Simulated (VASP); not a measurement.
# Sn2CO2 in VASP: single point with PBE+D3(BJ)

Aim: the single point of Sn2CO2 with PBE+D3(BJ).

Everything below comes from runs of VASP 6.6.1. Logs are shortened: lines on timing, memory, paths and dates and some standing lists are left out, and cuts for length are marked.

**1. The cell of the first run**

The cell holds a slab with vacuum, 5 atoms: a = 3.820 Å, b = 3.820 Å, c = 17.863 Å, α = 90.00°, β = 90.00°, γ = 90.00°.

**2. Single point, PBE+D3(BJ), collinear spin**

INCAR reads:

```
PREC = Accurate ; ENCUT = 520
EDIFF = 1E-6 ; ISMEAR = 0
SIGMA = 0.05 ; LREAL = False
LASPH = True ; NELM = 150
ALGO = Normal ; ISIF = 2
LWAVE = False ; LCHARG = False
ISPIN = 2 ; MAGMOM = 0 0 0 0 2
LORBIT = 11 ; LDIPOL = True
IDIPOL = 3 ; DIPOL = 0.5 0.5 0.321
GGA = PE ; IVDW = 12
NBANDS = 34
```

KPOINTS reads:

```
Automatic mesh
0
Gamma
  7 7 1
```

POSCAR reads:

```
Sn2CO2
1.0
    3.8201708766      0.0000000000      0.0000000000
    0.0000000000      3.8201708766      0.0000000000
    0.0000000000      0.0000000000     17.8630360333
Sn O C
2 2 1
Direct
    0.5000000000      0.0000000000      0.2239261004
    0.0000000000      0.5000000000      0.3562124614
    0.0000000000      0.0000000000      0.2900692809
    0.5000000000      0.5000000000      0.2900692809
    0.1250000000      0.8750000000      0.4431243837
```

Potentials or basis: VASP PAW PBE potentials, release 64 (Sn_d, O, C).

Launch:

```bash
cat potpaw_PBE.64/Sn_d/POTCAR potpaw_PBE.64/O/POTCAR potpaw_PBE.64/C/POTCAR > POTCAR
mpirun -np 1 vasp_std > vasp.out
```

OUTCAR:

```text
PREC = Accurate
   ENCUT = 520
   EDIFF = 1E-6
   ISMEAR = 0
   LREAL = False
   LASPH = True
   NELM = 150
   ISIF = 2
   ISPIN = 2
   LORBIT = 11
   GGA = PE
   IVDW = 12
 IVDW          = 12

 ion  position               nearest neighbor table
   1  0.500  0.000  0.224-   3 2.25   4 2.25   4 2.25   3 2.25   2 3.59   2 3.59   2 3.59   2 3.59

   2  0.000  0.500  0.356-   5 2.17   4 2.25   3 2.25   3 2.25   4 2.25   5 2.89   1 3.59   1 3.59
                             1 3.59   1 3.59
   3  0.000  0.000  0.290-   1 2.25   2 2.25   2 2.25   1 2.25
   4  0.500  0.500  0.290-   1 2.25   2 2.25   1 2.25   2 2.25
   5  0.125  0.875  0.443-   2 2.17   2 2.89

  LATTYP: Found a simple tetragonal cell.
 ALAT       =     3.8201708766
 C/A-ratio  =     4.6759782770

  Lattice vectors:

 A1 = (   3.8201708766,   0.0000000000,   0.0000000000)
 A2 = (   0.0000000000,   3.8201708766,   0.0000000000)
 A3 = (   0.0000000000,   0.0000000000,  17.8630360333)

Analysis of symmetry for initial positions (statically):
=====================================================================
 Subroutine PRICEL returns:
 Original cell was already a primitive cell.

 Routine SETGRP: Setting up the symmetry group for a
 simple tetragonal supercell.

 Subroutine GETGRP returns: Found  1 space group operations
 (whereof  1 operations were pure point group operations)
 out of a pool of 16 trial point group operations.

The static configuration has the point symmetry C_1 .

Analysis of symmetry for dynamics (positions and initial velocities):
=====================================================================
 Subroutine PRICEL returns:
 Original cell was already a primitive cell.

 Routine SETGRP: Setting up the symmetry group for a
 simple tetragonal supercell.

 Subroutine GETGRP returns: Found  1 space group operations
 (whereof  1 operations were pure point group operations)
 out of a pool of 16 trial point group operations.

The dynamic configuration has the point symmetry C_1 .

Analysis of structural, dynamic, and magnetic symmetry:
=====================================================================
 Subroutine PRICEL returns:
 Original cell was already a primitive cell.

 Routine SETGRP: Setting up the symmetry group for a
 simple tetragonal supercell.

 Subroutine GETGRP returns: Found  1 space group operations
 (whereof  1 operations were pure point group operations)
 out of a pool of 16 trial point group operations.

The overall configuration has the point symmetry C_1 .

 Subroutine INISYM returns: Found  1 space group operations
 (whereof  1 operations are pure point group operations),
 and found     1 'primitive' translations

----------------------------------------------------------------------------------------

                                     Primitive cell

  volume of cell :     260.6879

  direct lattice vectors                    reciprocal lattice vectors
     3.820170877  0.000000000  0.000000000     0.261768395  0.000000000  0.000000000
     0.000000000  3.820170877  0.000000000     0.000000000  0.261768395  0.000000000
     0.000000000  0.000000000 17.863036033     0.000000000  0.000000000  0.055981525

  length of vectors
     3.820170877  3.820170877 17.863036033     0.261768395  0.261768395  0.055981525

  position of ions in fractional coordinates (direct lattice)
     0.500000000  0.000000000  0.223926100
     0.000000000  0.500000000  0.356212461
     0.000000000  0.000000000  0.290069281
     0.500000000  0.500000000  0.290069281
     0.125000000  0.875000000  0.443124384

  ion indices of the primitive-cell ions
   primitive index   ion index
                 1           1
                 2           2
                 3           3
                 4           4
                 5           5

----------------------------------------------------------------------------------------

 KPOINTS: Automatic mesh

Automatic generation of k-mesh.
 Grid dimensions read from file:
 generate k-points for:    7    7    1

 Generating k-lattice:

  Cartesian coordinates                     Fractional coordinates (reciprocal lattice)
     0.037395485  0.000000000  0.000000000     0.142857143  0.000000000  0.000000000
     0.000000000  0.037395485  0.000000000     0.000000000  0.142857143  0.000000000
     0.000000000  0.000000000  0.055981525     0.000000000  0.000000000  1.000000000

  Length of vectors
     0.037395485  0.037395485  0.055981525

  Shift w.r.t. Gamma in fractional coordinates (k-lattice)
     0.000000000  0.000000000  0.000000000

 Subroutine IBZKPT returns following result:
 ===========================================

 Found     25 irreducible k-points:

 Following reciprocal coordinates:
            Coordinates               Weight
  0.000000  0.000000  0.000000      1.000000
  0.142857  0.000000  0.000000      2.000000
  0.000000  0.142857  0.000000      2.000000
  0.285714  0.000000  0.000000      2.000000
  0.000000  0.285714  0.000000      2.000000
  0.428571  0.000000  0.000000      2.000000
[... 16 lines left out ...]
  0.285714  0.428571  0.000000      2.000000
  0.428571  0.428571  0.000000      2.000000
   k-points           NKPTS =     25   k-points in BZ     NKDIM =     25   number of bands    NBANDS=     34
   number of dos      NEDOS =    301   number of ions     NIONS =      5
   total plane-waves  NPLWV = 109760
   dimension x,y,z NGX =    28 NGY =   28 NGZ =  140
   dimension x,y,z NGXF=    56 NGYF=   56 NGZF=  280
   ions per type =               2   2   1
   NGX,Y,Z   is equivalent  to a cutoff of  12.19, 12.19, 13.03 a.u.
   NGXF,Y,Z  is equivalent  to a cutoff of  24.37, 24.37, 26.06 a.u.
 SYSTEM =  unknown system
   PREC   = accura    normal or accurate (medium, high low for compatibility)
   ISTART =      0    job   : 0-new  1-cont  2-samecut
   ICHARG =      2    charge: 1-file 2-atom 10-const
   ISPIN  =      2    spin polarized calculation?
   LNONCOLLINEAR =      F non collinear calculations
   LSORBIT =      F    spin-orbit coupling
   LASPH  =      T    aspherical Exc in radial PAW
   ENCUT  =  520.0 eV  38.22 Ry    6.18 a.u.   7.10  7.10 33.21*2*pi/ulx,y,z
   NELM   =    150;   NELMIN=  2; NELMDL= -5     # of ELM steps
   EDIFF  = 0.1E-05   stopping-criterion for ELM
   LREAL  =      F    real-space projection
[... 7 lines left out ...]
   TEBEG  =    0.0;   TEEND  =   0.0 temperature during run
   PSTRESS=    0.0 pullay stress
   NELECT =      44.0000    total number of electrons
   NUPDOWN=      -1.0000    fix difference up-down
   EMIN   =  10.00;   EMAX   =-10.00  energy-range for DOS
   EFERMI =   0.00;   METHOD = LEGACY
   ISMEAR =     0;   SIGMA  =   0.05  broadening in eV -4-tet -1-fermi 0-gaus
   EFERMI_NEDOS =   21; number of points for ismear=-14 and -15
   IALGO  =     38    algorithm
   IMIX   =      4    mixing-type and parameters
     AMIX     =   0.40;   BMIX     =  1.00
     AMIX_MAG =   1.60;   BMIX_MAG =  1.00
  volume/ion in A,a.u.               =      52.14       351.84
  Fermi-wavevector in a.u.,A,eV,Ry     =   0.904730  1.709691 11.136852  0.818536
  Thomas-Fermi vector in A             =   2.028212
   LORBIT       =     11    0 simple, 1 ext, 2 COOP (PROOUT), +10 PAW based schemes
   GGA     = PE    functional components
   LHFCALC =     F    Hartree Fock is set to
   AEXX    =    0.0000 exact exchange contribution
   IVDW    =    12    specifies the selected vdW correction
   LEPSILON=     F    determine dielectric tensor
   LRPA    =     F    only Hartree local field effects (RPA)
 spin polarized calculation
 Gauss-broadening in eV      SIGMA  =   0.05
  energy-cutoff  :      520.00
  volume of cell :      260.69
 maximum number of plane-waves:      7046
   NGX = 15   NGY = 15   NGZ = 67

 number of electron      43.9999985 magnetization       2.0000001

 dipolmoment           0.000000      0.000000      0.179242 electrons x Angstroem

 Free energy of the ion-electron system (eV)
  ---------------------------------------------------
  ext. energy  EPLUGINS =         0.00000000
  ---------------------------------------------------
  free energy    TOTEN  =       -25.80077282 eV

  energy without entropy =      -25.80077282  energy(sigma->0) =      -25.80077282

 E-fermi :  -1.2771     XC(G=0):  -3.9853

 val. band max:       -1.5065918936   @ k =   0.0000   0.4286   0.0000
 cond. band min:      -1.0576548695   @ k =  -0.4286   0.2857   0.0000
 fundamental gap:      0.4489370241
 Fermi energy:        -1.2770740613

 spin component 1

 k-point     1 :       0.0000    0.0000    0.0000
  band No.  band energies     occupation
      1     -23.5525      1.00000
      2     -23.2444      1.00000
      3     -23.2173      1.00000
      4     -23.1939      1.00000
      5     -23.1728      1.00000
      6     -23.1440      1.00000
[... 26 lines left out ...]
     33       6.1512      0.00000
     34       6.6676      0.00000

 k-point     2 :       0.1429    0.0000    0.0000
  band No.  band energies     occupation
      1     -23.5446      1.00000
      2     -23.2615      1.00000
      3     -23.2211      1.00000
      4     -23.1912      1.00000
      5     -23.1738      1.00000
      6     -23.1369      1.00000
[... 26 lines left out ...]
     33       6.3013      0.00000
     34       6.7427      0.00000
[... 775 lines left out ...]
     33       6.3203      0.00000
     34       6.7007      0.00000

 k-point    24 :       0.4286    0.4286    0.0000
  band No.  band energies     occupation
      1     -23.5123      1.00000
      2     -23.4908      1.00000
      3     -23.2270      1.00000
      4     -23.2026      1.00000
      5     -23.1274      1.00000
      6     -23.0617      1.00000
[... 26 lines left out ...]
     33       6.9862      0.00000
     34       7.1553      0.00000

 [... further k-points ...]

 spin component 2

 k-point     1 :       0.0000    0.0000    0.0000
  band No.  band energies     occupation
      1     -23.5443      1.00000
      2     -23.2446      1.00000
      3     -23.2073      1.00000
      4     -23.1976      1.00000
      5     -23.1608      1.00000
      6     -23.1388      1.00000
[... 26 lines left out ...]
     33       6.3687      0.00000
     34       6.8526      0.00000

 k-point     2 :       0.1429    0.0000    0.0000
  band No.  band energies     occupation
      1     -23.5366      1.00000
      2     -23.2618      1.00000
      3     -23.2086      1.00000
      4     -23.1932      1.00000
      5     -23.1656      1.00000
      6     -23.1312      1.00000
[... 26 lines left out ...]
     33       6.5325      0.00000
     34       7.1257      0.00000
[... 775 lines left out ...]
     33       6.5550      0.00000
     34       7.0281      0.00000

 k-point    24 :       0.4286    0.4286    0.0000
  band No.  band energies     occupation
      1     -23.5099      1.00000
      2     -23.4740      1.00000
      3     -23.2259      1.00000
      4     -23.1976      1.00000
      5     -23.1276      1.00000
      6     -23.0565      1.00000
[... 26 lines left out ...]
     33       7.0799      0.00000
     34       7.2598      0.00000

 [... further k-points ...]

------------------------ aborting loop because EDIFF is reached ----------------------------------------

 vacuum level on the upper side and lower side of the slab       (xc-potential included)         0.934        -1.206

 Edisp (eV)   -0.72709

 E8    (eV) :    -0.3128

  FORCE on cell =-STRESS in cart. coord.  units (eV):
  Direction    XX          YY          ZZ          XY          YZ          ZX
  --------------------------------------------------------------------------------------
  -------------------------------------------------------------------------------------
  Total      -0.52082    -1.65396     0.07508     0.29485     0.65775     0.09918
  in kB      -3.20092   -10.16520     0.46144     1.81211     4.04252     0.60953
  external pressure =       -4.30 kB  Pullay stress =        0.00 kB

 VOLUME and BASIS-vectors are now :
 -----------------------------------------------------------------------------
  energy-cutoff  :      520.00
  volume of cell :      260.69
      direct lattice vectors                 reciprocal lattice vectors
     3.820170877  0.000000000  0.000000000     0.261768395  0.000000000  0.000000000
     0.000000000  3.820170877  0.000000000     0.000000000  0.261768395  0.000000000
     0.000000000  0.000000000 17.863036033     0.000000000  0.000000000  0.055981525

 POSITION                                       TOTAL-FORCE (eV/Angst)
 -----------------------------------------------------------------------------------
      1.91009      0.00000      4.00000         0.018085      0.025474      0.062948
      0.00000      1.91009      6.36304         0.105978     -0.906803      0.183586
      0.00000      0.00000      5.18152        -0.147630      0.335351     -0.563342
      1.91009      1.91009      5.18152         0.025436     -0.097188      0.316341
      0.47752      3.34265      7.91555        -0.001869      0.643165      0.000467
 -----------------------------------------------------------------------------------
    total drift:                               -0.000009     -0.000022      0.001268

  FREE ENERGIE OF THE ION-ELECTRON SYSTEM (eV)
  ---------------------------------------------------
  free  energy   TOTEN  =       -26.5278675160 eV

  energy  without entropy=      -26.5278675160  energy(sigma->0) =      -26.52786752

 vacuum level on the upper side and lower side of the slab         4.595         2.384

 total charge

# of ion       s       p       d       tot
------------------------------------------
    1        1.277   0.766  10.054  12.097
    2        1.135   0.861  10.118  12.114
    3        1.581   3.418   0.000   4.999
    4        1.578   3.420   0.000   4.997
    5        0.995   1.115   0.000   2.109
--------------------------------------------------
tot          6.566   9.578  20.172  36.316

 magnetization (x)

# of ion       s       p       d       tot
------------------------------------------
    1        0.003   0.011   0.001   0.015
    2       -0.046   0.042   0.030   0.027
    3        0.005   0.044   0.000   0.050
    4        0.001   0.011   0.000   0.012
    5        0.044   0.827   0.000   0.871
--------------------------------------------------
tot          0.007   0.937   0.031   0.975
```

Run time: 20 min. Hardware: 1 thread of Intel Xeon 8259CL, shared host; peak memory 0.6 GiB.

What came out:

```yaml
Free_energy: -26.5279 eV
Largest_force: 0.931 eV/Å
Band_gap_on_the_k_mesh: 0.45 eV (least direct gap 0.84 eV)
Net_moment: 2.00 μB per cell
Site_moments: Sn +0.01, +0.03; O +0.05, +0.01; C +0.87 μB
Valence_electrons_inside_the_program's_atomic_spheres: Sn 12.10, 12.11; O 5.00; C 2.11
Dispersion_energy_per_atom: -0.145 eV
```

Forces in eV/Å, atoms in the order of the input:
```
Sn   0.018  0.025  0.063
Sn   0.106 -0.907  0.184
O   -0.148  0.335 -0.563
O    0.025 -0.097  0.316
C   -0.002  0.643  0.000
```

Caveat: semilocal functionals underestimate gaps, and a narrow one can read as zero; spin-orbit coupling is left out, which moves the levels of the heavy elements.
